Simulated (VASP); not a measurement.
# Ta3N3O (Pm-3m) in VASP: relaxation of cell and atoms with PBE

Aim: the relaxation of cell and atoms of Ta3N3O with PBE.

All numbers are computed with VASP 6.6.1; they aren't measurements. Logs are shortened: lines on timing, memory, paths and dates and some standing lists are left out, and cuts for length are marked.

### 1 The cell of the first run

The structure is cubic, space group Pm-3m (No. 221). The conventional cell has a = 4.400 Å, b = 4.400 Å, c = 4.400 Å, α = 90.00°, β = 90.00°, γ = 90.00°. Ta (site symmetry 4/mmm) has 4 N at 2.20 Å and 2 O at 2.20 Å within 2.9 Å. Within 2.9 Å of N (site symmetry 4/mmm) lie 4 Ta at 2.20 Å. Within 2.9 Å of O (site symmetry m-3m) lie 6 Ta at 2.20 Å.

### 2 Relaxation of cell and atoms, PBE

INCAR reads:

```
ALGO = Normal
EDIFF = 1E-7
EDIFFG = -0.01
ENCUT = 600
GGA = PE
GGA_COMPAT = False
IBRION = 2
ISIF = 3
ISMEAR = 0
LASPH = True
LCHARG = False
LREAL = False
LWAVE = False
NELM = 120
NELMIN = 4
NSW = 80
PREC = Accurate
SIGMA = 0.1
```

KPOINTS reads:

```
k-points
0
Gamma
  10 10 10
```

POSCAR reads:

```
Ta3N3O
1.0
    4.4000000000      0.0000000000      0.0000000000
    0.0000000000      4.4000000000      0.0000000000
    0.0000000000      0.0000000000      4.4000000000
Ta N O
3 3 1
Direct
    0.0000000000      0.5000000000      0.5000000000
    0.5000000000      0.0000000000      0.5000000000
    0.5000000000      0.5000000000      0.0000000000
    0.5000000000      0.0000000000      0.0000000000
    0.0000000000      0.5000000000      0.0000000000
    0.0000000000      0.0000000000      0.5000000000
    0.5000000000      0.5000000000      0.5000000000
```

Potentials or basis: VASP PAW PBE potentials, release 64 (Ta_pv, N, O).

Launch:

```sh
$ cat potpaw_PBE.64/Ta_pv/POTCAR potpaw_PBE.64/N/POTCAR potpaw_PBE.64/O/POTCAR > POTCAR
$ mpirun -np 1 vasp_std > vasp.out
```

OUTCAR:

```text
EDIFF = 1E-7
   EDIFFG = -0.01
   ENCUT = 600
   GGA = PE
   IBRION = 2
   ISIF = 3
   ISMEAR = 0
   LASPH = True
   LREAL = False
   NELM = 120
   NELMIN = 4
   NSW = 80
   PREC = Accurate

 ion  position               nearest neighbor table
   1  0.000  0.500  0.500-   5 2.20   6 2.20   7 2.20   5 2.20   6 2.20   7 2.20   3 3.11   2 3.11
                             2 3.11   2 3.11   3 3.11   3 3.11   3 3.11   2 3.11
   2  0.500  0.000  0.500-   4 2.20   6 2.20   7 2.20   4 2.20   7 2.20   6 2.20   3 3.11   1 3.11
                             3 3.11   1 3.11   3 3.11   1 3.11   3 3.11   1 3.11
   3  0.500  0.500  0.000-   4 2.20   5 2.20   7 2.20   7 2.20   4 2.20   5 2.20   2 3.11   2 3.11
                             2 3.11   1 3.11   2 3.11   1 3.11   1 3.11   1 3.11
   4  0.500  0.000  0.000-   2 2.20   3 2.20   2 2.20   3 2.20
   5  0.000  0.500  0.000-   1 2.20   3 2.20   1 2.20   3 2.20
   6  0.000  0.000  0.500-   1 2.20   2 2.20   1 2.20   2 2.20
   7  0.500  0.500  0.500-   1 2.20   2 2.20   3 2.20   3 2.20   2 2.20   1 2.20

  LATTYP: Found a simple cubic cell.
 ALAT       =     4.4000000000

  Lattice vectors:

 A1 = (   4.4000000000,   0.0000000000,   0.0000000000)
 A2 = (   0.0000000000,   4.4000000000,   0.0000000000)
 A3 = (   0.0000000000,   0.0000000000,   4.4000000000)

Analysis of symmetry for initial positions (statically):
=====================================================================
 Subroutine PRICEL returns:
 Original cell was already a primitive cell.

 Routine SETGRP: Setting up the symmetry group for a
 simple cubic supercell.

 Subroutine GETGRP returns: Found 48 space group operations
 (whereof 48 operations were pure point group operations)
 out of a pool of 48 trial point group operations.

The static configuration has the point symmetry O_h .

Analysis of symmetry for dynamics (positions and initial velocities):
=====================================================================
 Subroutine PRICEL returns:
 Original cell was already a primitive cell.

 Routine SETGRP: Setting up the symmetry group for a
 simple cubic supercell.

 Subroutine GETGRP returns: Found 48 space group operations
 (whereof 48 operations were pure point group operations)
 out of a pool of 48 trial point group operations.

The dynamic configuration has the point symmetry O_h .

 Subroutine INISYM returns: Found 48 space group operations
 (whereof 48 operations are pure point group operations),
 and found     1 'primitive' translations

----------------------------------------------------------------------------------------

                                     Primitive cell

  volume of cell :      85.1840

  direct lattice vectors                    reciprocal lattice vectors
     4.400000000  0.000000000  0.000000000     0.227272727  0.000000000  0.000000000
     0.000000000  4.400000000  0.000000000     0.000000000  0.227272727  0.000000000
     0.000000000  0.000000000  4.400000000     0.000000000  0.000000000  0.227272727

  length of vectors
     4.400000000  4.400000000  4.400000000     0.227272727  0.227272727  0.227272727

  position of ions in fractional coordinates (direct lattice)
     0.000000000  0.500000000  0.500000000
     0.500000000  0.000000000  0.500000000
     0.500000000  0.500000000  0.000000000
     0.500000000  0.000000000  0.000000000
     0.000000000  0.500000000  0.000000000
     0.000000000  0.000000000  0.500000000
     0.500000000  0.500000000  0.500000000

  ion indices of the primitive-cell ions
   primitive index   ion index
                 1           1
                 2           2
                 3           3
                 4           4
                 5           5
                 6           6
                 7           7

----------------------------------------------------------------------------------------

 KPOINTS: k-points

Automatic generation of k-mesh.
 Grid dimensions read from file:
 generate k-points for:   10   10   10

 Generating k-lattice:

  Cartesian coordinates                     Fractional coordinates (reciprocal lattice)
     0.022727273  0.000000000  0.000000000     0.100000000  0.000000000  0.000000000
     0.000000000  0.022727273  0.000000000     0.000000000  0.100000000  0.000000000
     0.000000000  0.000000000  0.022727273     0.000000000  0.000000000  0.100000000

  Length of vectors
     0.022727273  0.022727273  0.022727273

  Shift w.r.t. Gamma in fractional coordinates (k-lattice)
     0.000000000  0.000000000  0.000000000

 Subroutine IBZKPT returns following result:
 ===========================================

 Found     56 irreducible k-points:

 Following reciprocal coordinates:
            Coordinates               Weight
  0.000000  0.000000  0.000000      1.000000
  0.100000  0.000000  0.000000      6.000000
  0.200000  0.000000  0.000000      6.000000
  0.300000  0.000000  0.000000      6.000000
  0.400000  0.000000  0.000000      6.000000
  0.500000  0.000000  0.000000      3.000000
[... 16 lines left out ...]
  0.200000  0.100000  0.100000     24.000000
  0.300000  0.100000  0.100000     24.000000
 [... further k-points ...]
   k-points           NKPTS =     56   k-points in BZ     NKDIM =     56   number of bands    NBANDS=     32
   number of dos      NEDOS =    301   number of ions     NIONS =      7
   total plane-waves  NPLWV =  46656
   dimension x,y,z NGX =    36 NGY =   36 NGZ =   36
   dimension x,y,z NGXF=    72 NGYF=   72 NGZF=   72
   ions per type =               3   3   1
   NGX,Y,Z   is equivalent  to a cutoff of  13.60, 13.60, 13.60 a.u.
   NGXF,Y,Z  is equivalent  to a cutoff of  27.20, 27.20, 27.20 a.u.
 SYSTEM =  unknown system
   PREC   = accura    normal or accurate (medium, high low for compatibility)
   ISTART =      0    job   : 0-new  1-cont  2-samecut
   ICHARG =      2    charge: 1-file 2-atom 10-const
   ISPIN  =      1    spin polarized calculation?
   LNONCOLLINEAR =      F non collinear calculations
   LSORBIT =      F    spin-orbit coupling
   LASPH  =      T    aspherical Exc in radial PAW
   ENCUT  =  600.0 eV  44.10 Ry    6.64 a.u.   8.79  8.79  8.79*2*pi/ulx,y,z
   NELM   =    120;   NELMIN=  4; NELMDL= -5     # of ELM steps
   EDIFF  = 0.1E-06   stopping-criterion for ELM
   LREAL  =      F    real-space projection
   EDIFFG = -.1E-01   stopping-criterion for IOM
   NSW    =     80    number of steps for IOM
   IBRION =      2    ionic relax: 0-MD 1-quasi-New 2-CG
   NFREE  =      1    steps in history (QN), initial steepest desc. (CG)
   ISIF   =      3    stress and relaxation
   ISYM   =      2    0-nonsym 1-usesym 2-fastsym
   POTIM  = 0.5000    time-step for ionic-motion
   TEBEG  =    0.0;   TEEND  =   0.0 temperature during run
   PSTRESS=    0.0 pullay stress
   NELECT =      54.0000    total number of electrons
   NUPDOWN=      -1.0000    fix difference up-down
   EMIN   =  10.00;   EMAX   =-10.00  energy-range for DOS
   EFERMI =   0.00;   METHOD = LEGACY
   ISMEAR =     0;   SIGMA  =   0.10  broadening in eV -4-tet -1-fermi 0-gaus
   EFERMI_NEDOS =   21; number of points for ismear=-14 and -15
   IALGO  =     38    algorithm
   IMIX   =      4    mixing-type and parameters
     AMIX     =   0.40;   BMIX     =  1.00
     AMIX_MAG =   1.60;   BMIX_MAG =  1.00
  volume/ion in A,a.u.               =      12.17        82.12
  Fermi-wavevector in a.u.,A,eV,Ry     =   1.406328  2.657575 26.909052  1.977760
  Thomas-Fermi vector in A             =   2.528700
   LORBIT       =      0    0 simple, 1 ext, 2 COOP (PROOUT), +10 PAW based schemes
   GGA     = PE    functional components
   LHFCALC =     F    Hartree Fock is set to
   AEXX    =    0.0000 exact exchange contribution
   IVDW    =     0    specifies the selected vdW correction
   LEPSILON=     F    determine dielectric tensor
   LRPA    =     F    only Hartree local field effects (RPA)
 conjugate gradient relaxation of ions
 non-spin polarized calculation
 Gauss-broadening in eV      SIGMA  =   0.10
  energy-cutoff  :      600.00
  volume of cell :       85.18
 maximum number of plane-waves:      2897
 NGX is ok and might be reduce to    36
   NGX = 17   NGY = 17   NGZ = 17

--------------------------------------- Ionic step        1  -------------------------------------------

 number of electron      54.0000003 magnetization

 Free energy of the ion-electron system (eV)
  ---------------------------------------------------
  ext. energy  EPLUGINS =         0.00000000
  ---------------------------------------------------
  free energy    TOTEN  =       -71.85530142 eV

  energy without entropy =      -71.84619879  energy(sigma->0) =      -71.85075011

------------------------ aborting loop because EDIFF is reached ----------------------------------------

  FORCE on cell =-STRESS in cart. coord.  units (eV):
  Direction    XX          YY          ZZ          XY          YZ          ZX
  --------------------------------------------------------------------------------------
  -------------------------------------------------------------------------------------
  Total       -8.8451461     -8.8451461     -8.8451461     -0.0000000     -0.0000000      0.0000000
  in kB     -166.3633152   -166.3633152   -166.3633152     -0.0000000     -0.0000000      0.0000000
  external PRESSURE =    -166.3633152 kB  Pullay stress =       0.0000000 kB
[... 108 lines left out ...]
  energy  without entropy=      -72.1394168969  energy(sigma->0) =      -72.14399266

--------------------------------------- Ionic step        4  -------------------------------------------

 number of electron      53.9999988 magnetization

 Free energy of the ion-electron system (eV)
  ---------------------------------------------------
  ext. energy  EPLUGINS =         0.00000000
  ---------------------------------------------------
  free energy    TOTEN  =       -72.14906447 eV

  energy without entropy =      -72.13990326  energy(sigma->0) =      -72.14448387

 E-fermi :   7.0492     XC(G=0): -12.4343

 val. band max:        7.0484163817   @ k =   0.4000   0.3000   0.2000
 cond. band min:       7.0674371936   @ k =   0.4000   0.2000   0.2000
 fundamental gap:      0.0190208119
 Fermi energy:         7.0491982996

 k-point     1 :       0.0000    0.0000    0.0000
  band No.  band energies     occupation
      1     -29.3465      2.00000
      2     -29.3465      2.00000
      3     -29.3465      2.00000
      4     -28.6996      2.00000
      5     -28.6996      2.00000
      6     -28.6996      2.00000
[... 829 lines left out ...]
     31       8.9601      0.00000
     32       9.2174      0.00000

 [... further k-points ...]

------------------------ aborting loop because EDIFF is reached ----------------------------------------

  FORCE on cell =-STRESS in cart. coord.  units (eV):
  Direction    XX          YY          ZZ          XY          YZ          ZX
  --------------------------------------------------------------------------------------
  -------------------------------------------------------------------------------------
  Total       -0.0582923     -0.0582923     -0.0582923      0.0000000      0.0000000      0.0000000
  in kB       -1.1690915     -1.1690915     -1.1690915      0.0000000      0.0000000      0.0000000
  external PRESSURE =      -1.1690915 kB  Pullay stress =       0.0000000 kB
[... 22 lines left out ...]
  FREE ENERGIE OF THE ION-ELECTRON SYSTEM (eV)
  ---------------------------------------------------
  free  energy   TOTEN  =       -72.1490644744 eV

  energy  without entropy=      -72.1399032634  energy(sigma->0) =      -72.14448387

 reached required accuracy - stopping structural energy minimisation
```

It took 6.9 min on 1 thread of Oxide Virtual Turin-like, shared host; peak memory 0.3 GiB.

What came out:

```yaml
Free_energy: -72.1491 eV
Relaxed_volume: 11.41 Å³/atom
Relaxed_cell: a = 4.307 Å, b = 4.307 Å, c = 4.307 Å, α = 90.00°, β = 90.00°, γ = 90.00°
Space_group_after_relaxing_to_0.1_Å: Pm-3m (No. 221)
Energy_gained_by_relaxing: 42.0 meV/atom
Ionic_steps: 4
Pressure_after_relaxing: -0.1 GPa
Band_gap_on_the_k_mesh: zero (bands 27 and 28 overlap by 3.72 eV)
```

Step by step:
```tsv
step	energy change (eV)	largest force (eV/Å)	pressure (GPa)	volume (Å³)
1	0.0000	0.0000	-16.64	85.18
2	0.9738	0.0000	48.80	70.54
3	-0.2933	0.0000	-0.78	80.06
4	-0.2938	0.0000	-0.12	79.89
```

Final structure:
```
Ta N O
1.0
     4.30683    0.00000    0.00000
     0.00000    4.30683    0.00000
     0.00000    0.00000    4.30683
Ta N O
3 3 1
Direct
  0.00000 0.50000 0.50000
  0.50000 0.00000 0.50000
  0.50000 0.50000 0.00000
  0.50000 0.00000 0.00000
  0.00000 0.50000 0.00000
  0.00000 0.00000 0.50000
  0.50000 0.50000 0.50000
```

Caveat: spin-orbit coupling is left out, which moves the levels of the heavy elements.
